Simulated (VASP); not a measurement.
# Ti16Si32H (a cell with a defect) in VASP: further runs

Runs on Ti16Si32H (a cell with a defect). Level: PBE. Tasks: single point.

Everything below comes from runs of VASP 6.6.1. Logs are shortened: lines on timing, memory, paths and dates and some standing lists are left out, and cuts for length are marked.

### Step 1. The cell of the first run

The cell holds a defect, 49 atoms: a = 9.568 Å, b = 9.568 Å, c = 9.814 Å, α = 104.25°, β = 104.25°, γ = 119.67°.

### Step 2. Single point, PBE

The input, INCAR:

```
PREC = Accurate
ENCUT = 520
EDIFF = 1E-7
ISMEAR = 1
SIGMA = 0.1
LREAL = Auto
LASPH = T
NELM = 60
ALGO = Normal
ISIF = 2
LWAVE = F
LCHARG = F
GGA = PE
NBANDS = 190
```

The input, KPOINTS:

```
regular mesh
0
Gamma
  1 1 1
```

The input, POSCAR:

```
Ti16Si32H
1.0
    4.8081252100      8.2721766700      0.0000000000
    4.8081252100     -8.2721766700      0.0000000000
   -4.8081252100      0.0000000000     -8.5559772500
Ti Si H
16 32 1
Direct
    0.2469411567      0.2508993652     -0.0021144282
    0.3747849837      0.1248413373      0.2493695270
    0.2481496421      0.2481209918      0.4981911330
    0.3747885190      0.1251515635      0.7495644054
    0.2463898970      0.7495358241     -0.0021285704
    0.3767591027      0.6251638554      0.2511721265
    0.2406447630      0.7471241537      0.4978313845
    0.3763754140      0.6278156434      0.7506458716
    0.7464766021      0.2494728310     -0.0032961752
    0.8742686050      0.1243755300      0.2490292970
    0.7476583331      0.2485389157      0.4973757966
    0.8778861938      0.1287144526      0.7519645988
    0.7465164586      0.7505640027     -0.0023705065
    0.8744643370      0.6243189300      0.2489464310
    0.7466122059      0.7481570230      0.4975370873
    0.8758870570      0.6260576491      0.7503089142
    0.4101238060      0.0869510661     -0.0016340623
    0.0871612991      0.4159740299     -0.0008070381
    0.0342809205      0.4585146065      0.2479872185
    0.2076688537      0.2871698153      0.2479205984
    0.4119707400      0.0850814450      0.4992112386
    0.0858544527      0.4130682089      0.4988348935
    0.0369687860      0.4619112335      0.7496409601
    0.2145573884      0.2921381782      0.7508597571
    0.4126502477      0.5869703883     -0.0011503069
    0.0857685991      0.9141687014     -0.0015840388
    0.0367474254      0.9605354809      0.2484238723
    0.2033785980      0.7883639281      0.2463162230
    0.4117261949      0.5747003496      0.4999142558
    0.0838009671      0.9129296564      0.4986019569
    0.0361290342      0.9615659906      0.7493287806
    0.2125275315      0.7913427806      0.7520272450
    0.9104832995      0.0849703453     -0.0016971761
    0.5842573944      0.4139057378     -0.0018310007
    0.5365264700      0.4596835754      0.2489144066
    0.7100623859      0.2885858944      0.2485292957
    0.9229859585      0.0905425431      0.5009896444
    0.5852630788      0.4117300345      0.4983399179
    0.5368410374      0.4617838880      0.7501249492
    0.7113159303      0.2897880617      0.7483144021
    0.9078241874      0.5848471638     -0.0031854923
    0.5863639713      0.9149012002     -0.0027060614
    0.5357453385      0.9628775361      0.2463986215
    0.7120272289      0.7894955937      0.2493663713
    0.9092727169      0.5836045032      0.4972286480
    0.6134499807      0.9294281209      0.4949386699
    0.5372103164      0.9612001729      0.7472097942
    0.7115738229      0.7904864267      0.7495667429
    0.3926423869      0.7657325811      0.4216156606
```

Potentials or basis: VASP PAW PBE potentials, release 64 (Ti_sv, Si, H).

Launch:

```sh
cat potpaw_PBE.64/Ti_sv/POTCAR potpaw_PBE.64/Si/POTCAR potpaw_PBE.64/H/POTCAR > POTCAR
mpirun -np 1 vasp_gam > vasp.out
```

OUTCAR:

```text
PREC = Accurate
   ENCUT = 520
   EDIFF = 1E-7
   ISMEAR = 1
   LREAL = Auto
   LASPH = T
   NELM = 60
   ISIF = 2
   GGA = PE

 ion  position               nearest neighbor table
   1  0.247  0.251  0.998-  24 2.52  31 2.53  20 2.54  35 2.54  18 2.69  17 2.71  25 2.79  33 2.80
                            26 2.80  34 2.80
   2  0.375  0.125  0.249-  38 2.52  17 2.53  21 2.54  26 2.54  43 2.67  20 2.73  28 2.79  35 2.79
                            36 2.79  27 2.81
   3  0.248  0.248  0.498-  27 2.53  24 2.54  20 2.54  39 2.55  21 2.70  22 2.71  29 2.71  37 2.72
                            30 2.79  38 2.80
   4  0.375  0.125  0.750-  17 2.52  34 2.53  21 2.53  30 2.55  47 2.70  24 2.71  32 2.79  39 2.80
                            40 2.80  31 2.81
   5  0.246  0.750  0.998-  32 2.51  23 2.52  43 2.53  28 2.54  26 2.69  25 2.72  18 2.78  17 2.80
                            41 2.81  42 2.83
   6  0.377  0.625  0.251-  49 1.79  25 2.55  18 2.55  29 2.58  46 2.59  35 2.69  28 2.78  44 2.79
                            20 2.80  43 2.83  19 2.83
   7  0.241  0.747  0.498-  49 1.75  32 2.53  19 2.53  28 2.56  47 2.57  30 2.67  45 2.75  22 2.78
                            21 2.80  29 2.84
   8  0.376  0.628  0.751-  42 2.51  29 2.53  25 2.53  22 2.55  39 2.70  32 2.71  47 2.79  48 2.79
                            24 2.79  23 2.82
   9  0.746  0.249  0.997-  40 2.53  47 2.53  19 2.54  36 2.54  34 2.70  33 2.72  42 2.78  41 2.79
[... 64 lines left out ...]
                             5 2.81  18 2.88
  42  0.586  0.915  0.997-   8 2.51  10 2.54  47 2.57  43 2.58  13 2.68  33 2.69  25 2.74   9 2.78
                             5 2.83  17 2.88
  43  0.536  0.963  0.246-  46 2.52  11 2.53   5 2.53  42 2.58   2 2.67  36 2.70  28 2.76  10 2.80
                             6 2.83  44 2.89
  44  0.712  0.789  0.249-  15 2.53  13 2.53  25 2.59  37 2.60  27 2.71  14 2.71  35 2.74  10 2.79
                             6 2.79  43 2.89  46 3.04
  45  0.909  0.584  0.497-  14 2.53  16 2.54  36 2.56  32 2.63  38 2.70  15 2.71  30 2.73   7 2.75
                            11 2.79  22 2.87
  46  0.613  0.929  0.495-  49 1.69  12 2.47  43 2.52  37 2.55   6 2.59  15 2.61  11 2.65  47 2.74
                            21 2.96  29 2.98  44 3.04
  47  0.537  0.961  0.747-   9 2.53   7 2.57  42 2.57   4 2.70  32 2.72  40 2.73  46 2.74   8 2.79
                            12 2.81  48 2.85
  48  0.712  0.790  0.750-  13 2.52  15 2.54  33 2.56  29 2.58  31 2.70  16 2.72  39 2.74   8 2.79
                            12 2.80  47 2.85
  49  0.393  0.766  0.422-  46 1.69   7 1.75   6 1.79

  LATTYP: Found a face centered orthorhombic cell.
 ALAT       =     9.6162504200
 B/A-ratio  =     1.7204578310
 C/A-ratio  =     1.7794830368

  Lattice vectors:

 A1 = (   0.0000000000,  -8.2721766700,  -8.5559772500)
 A2 = (   4.8081252100,   0.0000000000,  -8.5559772500)
 A3 = (   4.8081252100,  -8.2721766700,   0.0000000000)

Analysis of symmetry for initial positions (statically):
=====================================================================
 Subroutine PRICEL returns:
 Original cell was already a primitive cell.

 Routine SETGRP: Setting up the symmetry group for a
 face centered orthorhombic supercell.

 Subroutine GETGRP returns: Found  1 space group operations
 (whereof  1 operations were pure point group operations)
 out of a pool of  8 trial point group operations.

The static configuration has the point symmetry C_1 .

Analysis of symmetry for dynamics (positions and initial velocities):
=====================================================================
 Subroutine PRICEL returns:
 Original cell was already a primitive cell.

 Routine SETGRP: Setting up the symmetry group for a
 face centered orthorhombic supercell.

 Subroutine GETGRP returns: Found  1 space group operations
 (whereof  1 operations were pure point group operations)
 out of a pool of  8 trial point group operations.

The dynamic configuration has the point symmetry C_1 .

 Subroutine INISYM returns: Found  1 space group operations
 (whereof  1 operations are pure point group operations),
 and found     1 'primitive' translations

----------------------------------------------------------------------------------------

                                     Primitive cell

  volume of cell :     680.6051

  direct lattice vectors                    reciprocal lattice vectors
     4.808125210  8.272176670  0.000000000     0.103990636  0.060443583 -0.058438678
     4.808125210 -8.272176670  0.000000000     0.103990636 -0.060443583 -0.058438678
[... 108 lines left out ...]
----------------------------------------------------------------------------------------

 KPOINTS: regular mesh

Automatic generation of k-mesh.
 Grid dimensions read from file:
 generate k-points for:    1    1    1

 Generating k-lattice:

  Cartesian coordinates                     Fractional coordinates (reciprocal lattice)
     0.103990636  0.060443583 -0.058438678     1.000000000  0.000000000  0.000000000
     0.103990636 -0.060443583 -0.058438678     0.000000000  1.000000000  0.000000000
     0.000000000  0.000000000 -0.116877356     0.000000000  0.000000000  1.000000000

  Length of vectors
     0.133725683  0.133725683  0.116877356

  Shift w.r.t. Gamma in fractional coordinates (k-lattice)
     0.000000000  0.000000000  0.000000000

 Subroutine IBZKPT returns following result:
 ===========================================

 Found      1 irreducible k-points:

 Following reciprocal coordinates:
            Coordinates               Weight
  0.000000  0.000000  0.000000      1.000000
   k-points           NKPTS =      1   k-points in BZ     NKDIM =      1   number of bands    NBANDS=    190
   number of dos      NEDOS =    301   number of ions     NIONS =     49
   total plane-waves  NPLWV = 414720
   dimension x,y,z NGX =    72 NGY =   72 NGZ =   80
   dimension x,y,z NGXF=   144 NGYF=  144 NGZF=  160
   ions per type =              16  32   1
   NGX,Y,Z   is equivalent  to a cutoff of  12.51, 12.51, 13.55 a.u.
   NGXF,Y,Z  is equivalent  to a cutoff of  25.02, 25.02, 27.10 a.u.
 SYSTEM =  unknown system
   PREC   = accura    normal or accurate (medium, high low for compatibility)
   ISTART =      0    job   : 0-new  1-cont  2-samecut
   ICHARG =      2    charge: 1-file 2-atom 10-const
   ISPIN  =      1    spin polarized calculation?
   LNONCOLLINEAR =      F non collinear calculations
   LSORBIT =      F    spin-orbit coupling
   LASPH  =      T    aspherical Exc in radial PAW
   ENCUT  =  520.0 eV  38.22 Ry    6.18 a.u.  17.79 17.79 18.25*2*pi/ulx,y,z
   NELM   =     60;   NELMIN=  2; NELMDL= -5     # of ELM steps
   EDIFF  = 0.1E-06   stopping-criterion for ELM
   LREAL  =      T    real-space projection
   EDIFFG = 0.1E-05   stopping-criterion for IOM
   NSW    =      0    number of steps for IOM
   IBRION =     -1    ionic relax: 0-MD 1-quasi-New 2-CG
   NFREE  =      0    steps in history (QN), initial steepest desc. (CG)
   ISIF   =      2    stress and relaxation
   ISYM   =      2    0-nonsym 1-usesym 2-fastsym
   POTIM  = 0.5000    time-step for ionic-motion
   TEBEG  =    0.0;   TEEND  =   0.0 temperature during run
   PSTRESS=    0.0 pullay stress
   NELECT =     321.0000    total number of electrons
   NUPDOWN=      -1.0000    fix difference up-down
   EMIN   =  10.00;   EMAX   =-10.00  energy-range for DOS
   EFERMI =   0.00;   METHOD = LEGACY
   ISMEAR =     1;   SIGMA  =   0.10  broadening in eV -4-tet -1-fermi 0-gaus
   EFERMI_NEDOS =   21; number of points for ismear=-14 and -15
   IALGO  =     38    algorithm
   IMIX   =      4    mixing-type and parameters
     AMIX     =   0.40;   BMIX     =  1.00
     AMIX_MAG =   1.60;   BMIX_MAG =  1.00
  volume/ion in A,a.u.               =      13.89        93.73
  Fermi-wavevector in a.u.,A,eV,Ry     =   1.274319  2.408113 22.094345  1.623889
  Thomas-Fermi vector in A             =   2.407093
   LORBIT       =      0    0 simple, 1 ext, 2 COOP (PROOUT), +10 PAW based schemes
   GGA     = PE    functional components
   LHFCALC =     F    Hartree Fock is set to
   AEXX    =    0.0000 exact exchange contribution
   IVDW    =     0    specifies the selected vdW correction
   LEPSILON=     F    determine dielectric tensor
   LRPA    =     F    only Hartree local field effects (RPA)
 non-spin polarized calculation
 Methfessel and Paxton  Order N= 1 SIGMA  =   0.10
  energy-cutoff  :      520.00
  volume of cell :      680.61
 maximum number of plane-waves:      9169
 NGX is ok and might be reduce to    70

 number of electron     321.0000004 magnetization

 Free energy of the ion-electron system (eV)
  ---------------------------------------------------
  ext. energy  EPLUGINS =         0.00000000
  ---------------------------------------------------
  free energy    TOTEN  =      -328.89371272 eV

  energy without entropy =     -328.88796309  energy(sigma->0) =     -328.89179617

 E-fermi :  10.4640     XC(G=0): -11.6828

 val. band max:       10.3987336898   @ k =   0.0000   0.0000   0.0000
 cond. band min:      10.4655458764   @ k =   0.0000   0.0000   0.0000
 fundamental gap:      0.0668121866
 Fermi energy:        10.4639963949

 k-point     1 :       0.0000    0.0000    0.0000
  band No.  band energies     occupation
      1     -45.9944      2.00000
      2     -45.9589      2.00000
      3     -45.9383      2.00000
      4     -45.9293      2.00000
      5     -45.9270      2.00000
      6     -45.9211      2.00000
[... 164 lines left out ...]
    171      11.4267     -0.00000
    172      11.4461     -0.00000
 [bands above 172 left out]

------------------------ aborting loop because EDIFF is reached ----------------------------------------

  FORCE on cell =-STRESS in cart. coord.  units (eV):
  Direction    XX          YY          ZZ          XY          YZ          ZX
  --------------------------------------------------------------------------------------
  -------------------------------------------------------------------------------------
  Total        3.1840301     -6.1483794     -4.6105416      1.9424644     -0.6997994      0.1813103
  in kB        7.4953611    -14.4735830    -10.8534382      4.5726553     -1.6473616      0.4268132
  external PRESSURE =      -5.9438867 kB  Pullay stress =       0.0000000 kB

 VOLUME and BASIS-vectors are now :
 -----------------------------------------------------------------------------
  energy-cutoff  :      520.00
  volume of cell :      680.61
      direct lattice vectors                 reciprocal lattice vectors
     4.808125210  8.272176670  0.000000000     0.103990636  0.060443583 -0.058438678
     4.808125210 -8.272176670  0.000000000     0.103990636 -0.060443583 -0.058438678
    -4.808125210  0.000000000 -8.555977250     0.000000000  0.000000000 -0.116877356

 POSITION                                       TOTAL-FORCE (eV/Angst)
 -----------------------------------------------------------------------------------
     -2.40428     -0.03274     -8.53789        -0.014851     -0.002468      0.003577
      1.20327      2.06758     -2.13360        -0.000575     -0.000533      0.003135
     -0.00923      0.00024     -4.26251         0.012848     -0.006594     -0.000518
     -1.20022      2.06504     -6.41326         0.010666     -0.004184      0.011467
     -0.00936     -4.16211     -8.53777         0.005115     -0.004982      0.009192
      3.60970     -2.05485     -2.14902         0.009865      0.017786      0.006393
[... 41 lines left out ...]
      3.61808     -0.65278     -6.41328         0.003270     -0.007596     -0.000207
      3.54243     -3.08627     -3.60733        -0.002602     -0.000621     -0.012608
 -----------------------------------------------------------------------------------
    total drift:                               -0.032613     -0.004526      0.038255

  FREE ENERGIE OF THE ION-ELECTRON SYSTEM (eV)
  ---------------------------------------------------
  free  energy   TOTEN  =      -328.8937127175 eV

  energy  without entropy=     -328.8879630860  energy(sigma->0) =     -328.89179617
```

Wall time 3.5 min (1 thread of AMD EPYC 9R45 (Zen 5), shared host); peak memory 0.76 GiB.

What came out:

| Quantity | Value |
| --- | --- |
| Free energy | -328.8937 eV |
| Pressure | -0.6 GPa |
| Largest force | 0.027 eV/Å |
| Band gap on the k mesh | zero (an odd number of electrons rules out a gap without spin polarisation) |

Forces on the atoms (eV/Å):
```
Ti  -0.015 -0.002  0.004
Ti  -0.001 -0.001  0.003
Ti   0.013 -0.007 -0.001
Ti   0.011 -0.004  0.011
Ti   0.005 -0.005  0.009
Ti   0.010  0.018  0.006
Ti  -0.014 -0.010 -0.015
Ti  -0.003 -0.008 -0.007
Ti  -0.008  0.004  0.002
Ti  -0.005 -0.002  0.005
Ti  -0.025  0.003 -0.004
Ti  -0.013  0.005 -0.005
Ti  -0.009 -0.002 -0.002
Ti  -0.006 -0.005  0.012
Ti  -0.015  0.001  0.005
Ti   0.020  0.000 -0.006
Si  -0.005  0.007 -0.001
Si  -0.001 -0.008  0.003
Si   0.006 -0.009  0.001
Si   0.002  0.000 -0.004
Si   0.005 -0.011  0.003
Si   0.003  0.010 -0.001
Si   0.001  0.011 -0.007
Si   0.002 -0.005 -0.004
Si   0.000 -0.006 -0.001
Si  -0.003  0.005  0.005
Si  -0.003  0.003  0.001
Si   0.006 -0.009 -0.001
Si  -0.004  0.007  0.002
Si   0.004  0.001 -0.003
Si   0.002  0.003 -0.002
Si   0.004  0.010 -0.001
Si   0.002 -0.009 -0.002
Si  -0.001  0.004  0.005
Si   0.002  0.002  0.000
Si   0.001 -0.010  0.001
Si   0.005  0.002  0.001
Si   0.007  0.004 -0.002
Si   0.004  0.004 -0.003
Si  -0.001  0.003 -0.001
Si  -0.006  0.009  0.002
Si   0.001 -0.008  0.003
Si  -0.003 -0.001 -0.004
Si   0.002  0.000 -0.002
Si  -0.001 -0.006  0.004
Si   0.023  0.010  0.009
Si   0.003  0.010 -0.006
Si   0.003 -0.008  0.000
H   -0.003 -0.001 -0.013
```

Levels at points of the mesh, in eV from the Fermi level:
```csv
k point,band 158,band 159,band 160,band 161,band 162,band 163
"(0.00, 0.00, 0.00)",-0.12,-0.12,-0.07,0.00,0.54,0.57
```

Caveat: the k points lie up to 0.84 Å⁻¹ apart, too coarse for converged energies and pressures of a metal; an odd number of electrons without spin polarisation forces a metal; a magnetic or distorted state may lie lower.

[end of part 1 of 2]

The gap in the log of VASP goes by the Fermi energy; the results here count the filled bands.